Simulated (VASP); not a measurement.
# WSe2 (P6_3/mmc) in VASP: single point with PBEsol

Aim: the single point of WSe2 with PBEsol.

All numbers are computed with VASP 6.6.1; they aren't measurements. Logs are shortened: lines on timing, memory, paths and dates and some standing lists are left out, and cuts for length are marked.

### 1 The cell of the first run

The structure is hexagonal, space group P6_3/mmc (No. 194). Conventional cell: a = 3.268 Å, b = 3.268 Å, c = 12.883 Å, α = 90.00°, β = 90.00°, γ = 120.00°. Within 3.3 Å of W (site symmetry -6m2) lie 6 Se at 2.52 Å and 6 W at 3.27 Å. Within 3.4 Å of Se (site symmetry 3m) lie 3 W at 2.52 Å and 7 Se at 3.27 to 3.35 Å.

### 2 Single point, PBEsol, collinear spin

File INCAR:

```
SYSTEM = WSe2
ALGO = Normal
EDIFF = 1E-6
ENCUT = 500
GGA = PS
GGA_COMPAT = .False.
ISIF = 2
ISMEAR = -1
ISPIN = 2
LASPH = .True.
LCHARG = .False.
LMAXMIX = 4
LORBIT = 11
LREAL = .False.
LWAVE = .False.
MAGMOM = 2 2 0 0 0 0
NBANDS = 39
NELM = 200
PREC = Accurate
SIGMA = 0.02
```

File KPOINTS:

```
k-points
0
Gamma
  10 10 3
  0 0 0
```

File POSCAR:

```
WSe2
1.0
    3.2679187978      0.0000000000      0.0000000000
   -1.6339593989      2.8301006964      0.0000000000
    0.0000000000      0.0000000000     12.8829503973
W Se
2 4
Direct
    0.3333333333      0.6666666667      0.2500000000
    0.6666666667      0.3333333333      0.7500000000
    0.3333333333      0.6666666667      0.6201365922
    0.6666666667      0.3333333333      0.1201365922
    0.3333333333      0.6666666667      0.8798634078
    0.6666666667      0.3333333333      0.3798634078
```

Potentials or basis: VASP PAW PBE potentials, release 64 (W_sv, Se).

On the command line:

```
$ cat potpaw_PBE.64/W_sv/POTCAR potpaw_PBE.64/Se/POTCAR > POTCAR
$ mpirun -np 1 vasp_std > vasp.out
```

OUTCAR:

```text
SYSTEM = WSe2
   EDIFF = 1E-6
   ENCUT = 500
   GGA = PS
   ISIF = 2
   ISMEAR = -1
   ISPIN = 2
   LASPH = .True.
   LORBIT = 11
   LREAL = .False.
   NELM = 200
   PREC = Accurate

 ion  position               nearest neighbor table
   1  0.333  0.667  0.250-   4 2.52   6 2.52   4 2.52   6 2.52   4 2.52   6 2.52
   2  0.667  0.333  0.750-   3 2.52   5 2.52   3 2.52   5 2.52   3 2.52   5 2.52
   3  0.333  0.667  0.620-   2 2.52   2 2.52   2 2.52
   4  0.667  0.333  0.120-   1 2.52   1 2.52   1 2.52
   5  0.333  0.667  0.880-   2 2.52   2 2.52   2 2.52
   6  0.667  0.333  0.380-   1 2.52   1 2.52   1 2.52

  LATTYP: Found a hexagonal cell.
 ALAT       =     3.2679187978
 C/A-ratio  =     3.9422492401

  Lattice vectors:

 A1 = (   3.2679187978,   0.0000000000,   0.0000000000)
 A2 = (  -1.6339593989,   2.8301006964,   0.0000000000)
 A3 = (   0.0000000000,   0.0000000000,  12.8829503973)

Analysis of symmetry for initial positions (statically):
=====================================================================
 Subroutine PRICEL returns:
 Original cell was already a primitive cell.

 Routine SETGRP: Setting up the symmetry group for a
 hexagonal supercell.

 Subroutine GETGRP returns: Found 24 space group operations
 (whereof 12 operations were pure point group operations)
 out of a pool of 24 trial point group operations.

The static configuration has the point symmetry D_3d.
 The point group associated with its full space group is D_6h.

Analysis of symmetry for dynamics (positions and initial velocities):
=====================================================================
 Subroutine PRICEL returns:
 Original cell was already a primitive cell.

 Routine SETGRP: Setting up the symmetry group for a
 hexagonal supercell.

 Subroutine GETGRP returns: Found 24 space group operations
 (whereof 12 operations were pure point group operations)
 out of a pool of 24 trial point group operations.

The dynamic configuration has the point symmetry D_3d.
 The point group associated with its full space group is D_6h.

Analysis of structural, dynamic, and magnetic symmetry:
=====================================================================
 Subroutine PRICEL returns:
 Original cell was already a primitive cell.

 Routine SETGRP: Setting up the symmetry group for a
 hexagonal supercell.

 Subroutine GETGRP returns: Found 24 space group operations
 (whereof 12 operations were pure point group operations)
 out of a pool of 24 trial point group operations.

The overall configuration has the point symmetry D_3d.
 The point group associated with its full space group is D_6h.

 Subroutine INISYM returns: Found 24 space group operations
 (whereof 12 operations are pure point group operations),
 and found     1 'primitive' translations

----------------------------------------------------------------------------------------

                                     Primitive cell

  volume of cell :     119.1485

  direct lattice vectors                    reciprocal lattice vectors
     3.267918798  0.000000000  0.000000000     0.306005156  0.176672159  0.000000000
    -1.633959399  2.830100696  0.000000000     0.000000000  0.353344318  0.000000000
     0.000000000  0.000000000 12.882950397     0.000000000  0.000000000  0.077621971

  length of vectors
     3.267918798  3.267918798 12.882950397     0.353344318  0.353344318  0.077621971

  position of ions in fractional coordinates (direct lattice)
     0.333333333  0.666666667  0.250000000
     0.666666667  0.333333333  0.750000000
     0.333333333  0.666666667  0.620136592
     0.666666667  0.333333333  0.120136592
     0.333333333  0.666666667  0.879863408
     0.666666667  0.333333333  0.379863408

  ion indices of the primitive-cell ions
   primitive index   ion index
                 1           1
                 2           2
                 3           3
                 4           4
                 5           5
                 6           6

----------------------------------------------------------------------------------------

 KPOINTS: k-points

Automatic generation of k-mesh.
 Grid dimensions read from file:
 generate k-points for:   10   10    3

 Generating k-lattice:

  Cartesian coordinates                     Fractional coordinates (reciprocal lattice)
     0.030600516  0.017667216  0.000000000     0.100000000  0.000000000  0.000000000
     0.000000000  0.035334432  0.000000000     0.000000000  0.100000000  0.000000000
     0.000000000  0.000000000  0.025873990     0.000000000  0.000000000  0.333333333

  Length of vectors
     0.035334432  0.035334432  0.025873990

  Shift w.r.t. Gamma in fractional coordinates (k-lattice)
     0.000000000  0.000000000  0.000000000

 Subroutine IBZKPT returns following result:
 ===========================================

 Found     28 irreducible k-points:

 Following reciprocal coordinates:
            Coordinates               Weight
  0.000000  0.000000  0.000000      1.000000
  0.100000  0.000000  0.000000      6.000000
  0.200000  0.000000  0.000000      6.000000
  0.300000 -0.000000  0.000000      6.000000
  0.400000 -0.000000  0.000000      6.000000
  0.500000  0.000000  0.000000      3.000000
[... 16 lines left out ...]
  0.300000  0.100000  0.333333     24.000000
  0.400000  0.100000  0.333333     24.000000
 [... further k-points ...]
   k-points           NKPTS =     28   k-points in BZ     NKDIM =     28   number of bands    NBANDS=     39
   number of dos      NEDOS =    301   number of ions     NIONS =      6
   total plane-waves  NPLWV =  55296
   dimension x,y,z NGX =    24 NGY =   24 NGZ =   96
   dimension x,y,z NGXF=    48 NGYF=   48 NGZF=  192
   ions per type =               2   4
   NGX,Y,Z   is equivalent  to a cutoff of  12.21, 12.21, 12.39 a.u.
   NGXF,Y,Z  is equivalent  to a cutoff of  24.42, 24.42, 24.78 a.u.
 SYSTEM =  WSe2
   PREC   = accura    normal or accurate (medium, high low for compatibility)
   ISTART =      0    job   : 0-new  1-cont  2-samecut
   ICHARG =      2    charge: 1-file 2-atom 10-const
   ISPIN  =      2    spin polarized calculation?
   LNONCOLLINEAR =      F non collinear calculations
   LSORBIT =      F    spin-orbit coupling
   LASPH  =      T    aspherical Exc in radial PAW
   ENCUT  =  500.0 eV  36.75 Ry    6.06 a.u.   5.96  5.96 23.49*2*pi/ulx,y,z
   NELM   =    200;   NELMIN=  2; NELMDL= -5     # of ELM steps
   EDIFF  = 0.1E-05   stopping-criterion for ELM
   LREAL  =      F    real-space projection
   EDIFFG = 0.1E-04   stopping-criterion for IOM
   NSW    =      0    number of steps for IOM
   IBRION =     -1    ionic relax: 0-MD 1-quasi-New 2-CG
   NFREE  =      0    steps in history (QN), initial steepest desc. (CG)
   ISIF   =      2    stress and relaxation
   ISYM   =      2    0-nonsym 1-usesym 2-fastsym
   POTIM  = 0.5000    time-step for ionic-motion
   TEBEG  =    0.0;   TEEND  =   0.0 temperature during run
   PSTRESS=    0.0 pullay stress
   NELECT =      52.0000    total number of electrons
   NUPDOWN=      -1.0000    fix difference up-down
   EMIN   =  10.00;   EMAX   =-10.00  energy-range for DOS
   EFERMI =   0.00;   METHOD = LEGACY
   ISMEAR =    -1;   SIGMA  =   0.02  broadening in eV -4-tet -1-fermi 0-gaus
   EFERMI_NEDOS =   21; number of points for ismear=-14 and -15
   IALGO  =     38    algorithm
   IMIX   =      4    mixing-type and parameters
     AMIX     =   0.40;   BMIX     =  1.00
     AMIX_MAG =   1.60;   BMIX_MAG =  1.00
  volume/ion in A,a.u.               =      19.86       134.01
  Fermi-wavevector in a.u.,A,eV,Ry     =   1.241785  2.346634 20.980596  1.542030
  Thomas-Fermi vector in A             =   2.376168
   LORBIT       =     11    0 simple, 1 ext, 2 COOP (PROOUT), +10 PAW based schemes
   GGA     = PS    functional components
   LHFCALC =     F    Hartree Fock is set to
   AEXX    =    0.0000 exact exchange contribution
   IVDW    =     0    specifies the selected vdW correction
   LEPSILON=     F    determine dielectric tensor
   LRPA    =     F    only Hartree local field effects (RPA)
 spin polarized calculation
  energy-cutoff  :      500.00
  volume of cell :      119.15
 maximum number of plane-waves:      3051
 NGX is ok and might be reduce to    24

 number of electron      51.9999989 magnetization       0.0012323

 Free energy of the ion-electron system (eV)
  ---------------------------------------------------
  ext. energy  EPLUGINS =         0.00000000
  ---------------------------------------------------
  free energy    TOTEN  =       -46.54033352 eV

  energy without entropy =      -46.54033352  energy(sigma->0) =      -46.54033352

 E-fermi :   6.7785     XC(G=0): -11.0213

 val. band max:        6.3583476270   @ k =   0.0000   0.0000   0.0000
 cond. band min:       7.2832198541   @ k =   0.2000   0.2000   0.0000
 fundamental gap:      0.9248722271
 Fermi energy:         6.7784800579

 spin component 1

 k-point     1 :       0.0000    0.0000    0.0000
  band No.  band energies     occupation
      1     -67.9021      1.00000
      2     -67.9020      1.00000
      3     -32.1701      1.00000
      4     -32.1700      1.00000
      5     -32.0189      1.00000
      6     -32.0189      1.00000
[... 30 lines left out ...]
     37      14.0312      0.00000
     38      14.5548      0.00000

 k-point     2 :       0.1000    0.0000    0.0000
  band No.  band energies     occupation
      1     -67.9010      1.00000
      2     -67.9009      1.00000
      3     -32.1653      1.00000
      4     -32.1653      1.00000
      5     -32.0434      1.00000
      6     -32.0434      1.00000
[... 30 lines left out ...]
     37      14.6652      0.00000
     38      14.8128      0.00000
[... 859 lines left out ...]
     37      13.7704      0.00000
     38      14.1361      0.00000

 k-point    24 :       0.4000    0.1000    0.3333
  band No.  band energies     occupation
      1     -67.8906      1.00000
      2     -67.8906      1.00000
      3     -32.2576      1.00000
      4     -32.2576      1.00000
      5     -32.1206      1.00000
      6     -32.1205      1.00000
[... 30 lines left out ...]
     37      13.3545      0.00000
     38      13.9084      0.00000

 [... further k-points ...]

 spin component 2

 k-point     1 :       0.0000    0.0000    0.0000
  band No.  band energies     occupation
      1     -67.9022      1.00000
      2     -67.9021      1.00000
      3     -32.1701      1.00000
      4     -32.1701      1.00000
      5     -32.0189      1.00000
      6     -32.0189      1.00000
[... 30 lines left out ...]
     37      14.0315      0.00000
     38      14.5551      0.00000

 k-point     2 :       0.1000    0.0000    0.0000
  band No.  band energies     occupation
      1     -67.9011      1.00000
      2     -67.9010      1.00000
      3     -32.1654      1.00000
      4     -32.1654      1.00000
      5     -32.0435      1.00000
      6     -32.0435      1.00000
[... 30 lines left out ...]
     37      14.6655      0.00000
     38      14.8130      0.00000
[... 859 lines left out ...]
     37      13.7706      0.00000
     38      14.1364      0.00000

 k-point    24 :       0.4000    0.1000    0.3333
  band No.  band energies     occupation
      1     -67.8907      1.00000
      2     -67.8907      1.00000
      3     -32.2577      1.00000
      4     -32.2577      1.00000
      5     -32.1206      1.00000
      6     -32.1206      1.00000
[... 30 lines left out ...]
     37      13.3549      0.00000
     38      13.9086      0.00000

 [... further k-points ...]

 [bands above 38 left out]

------------------------ aborting loop because EDIFF is reached ----------------------------------------

  FORCE on cell =-STRESS in cart. coord.  units (eV):
  Direction    XX          YY          ZZ          XY          YZ          ZX
  --------------------------------------------------------------------------------------
  -------------------------------------------------------------------------------------
  Total        0.6395244      0.6395244      1.1669717      0.0000000     -0.0000000     -0.0000000
  in kB        8.5996193      8.5996193     15.6921488      0.0000000     -0.0000000     -0.0000000
  external PRESSURE =      10.9637958 kB  Pullay stress =       0.0000000 kB

 VOLUME and BASIS-vectors are now :
 -----------------------------------------------------------------------------
  energy-cutoff  :      500.00
  volume of cell :      119.15
      direct lattice vectors                 reciprocal lattice vectors
     3.267918798  0.000000000  0.000000000     0.306005156  0.176672159  0.000000000
    -1.633959399  2.830100696  0.000000000     0.000000000  0.353344318  0.000000000
     0.000000000  0.000000000 12.882950397     0.000000000  0.000000000  0.077621971

 POSITION                                       TOTAL-FORCE (eV/Angst)
 -----------------------------------------------------------------------------------
     -0.00000      1.88673      3.22074        -0.000000      0.000000      0.000000
      1.63396      0.94337      9.66221         0.000000     -0.000000      0.000000
     -0.00000      1.88673      7.98919         0.000000      0.000000     -0.066050
      1.63396      0.94337      1.54771        -0.000000     -0.000000     -0.066050
     -0.00000      1.88673     11.33524         0.000000      0.000000      0.066050
      1.63396      0.94337      4.89376        -0.000000     -0.000000      0.066050
 -----------------------------------------------------------------------------------
    total drift:                               -0.000000      0.000000     -0.000000

  FREE ENERGIE OF THE ION-ELECTRON SYSTEM (eV)
  ---------------------------------------------------
  free  energy   TOTEN  =       -46.5403335174 eV

  energy  without entropy=      -46.5403335174  energy(sigma->0) =      -46.54033352

 total charge

# of ion       s       p       d       tot
------------------------------------------
    1        2.315   6.288   3.411  12.015
    2        2.315   6.288   3.411  12.015
    3        1.477   2.348   0.074   3.899
    4        1.477   2.348   0.074   3.899
    5        1.477   2.348   0.074   3.899
    6        1.477   2.348   0.074   3.899
--------------------------------------------------
tot         10.538  21.969   7.119  39.626

 magnetization (x)

# of ion       s       p       d       tot
------------------------------------------
    1       -0.000  -0.000  -0.000  -0.000
    2       -0.000  -0.000  -0.000  -0.000
    3       -0.000  -0.000   0.000  -0.000
    4       -0.000  -0.000   0.000  -0.000
    5       -0.000  -0.000   0.000  -0.000
    6       -0.000  -0.000   0.000  -0.000
--------------------------------------------------
tot         -0.000  -0.000  -0.000  -0.000
```

Wall time 8.2 min (1 thread of Oxide Virtual Turin-like, shared host); peak memory 0.33 GiB.

What came out:

```yaml
Free_energy: -46.5403 eV
Pressure: 1.1 GPa
Largest_force: 0.066 eV/Å
Band_gap_on_the_k_mesh: 0.92 eV (least direct gap 1.83 eV)
Net_moment: 0.00 μB per cell
Valence_electrons_inside_the_program's_atomic_spheres: W 12.02; Se 3.90
```

Forces in eV/Å, atoms in the order of the input:
```
W    0.000  0.000  0.000
W    0.000  0.000  0.000
Se   0.000  0.000 -0.066
Se   0.000  0.000 -0.066
Se   0.000  0.000  0.066
Se   0.000  0.000  0.066
```

Stress tensor (GPa, compression positive):
```
0.86 0.00 0.00
0.00 0.86 0.00
0.00 0.00 1.57
```

Caveat: the PAW data sets were made with another functional, which shifts forces and pressure a little; spin-orbit coupling is left out, which moves the levels of the heavy elements; this functional lacks dispersion, which binds layers or chains, so the pressure and a relaxed spacing across them are unreliable. A k mesh can miss the band edges.
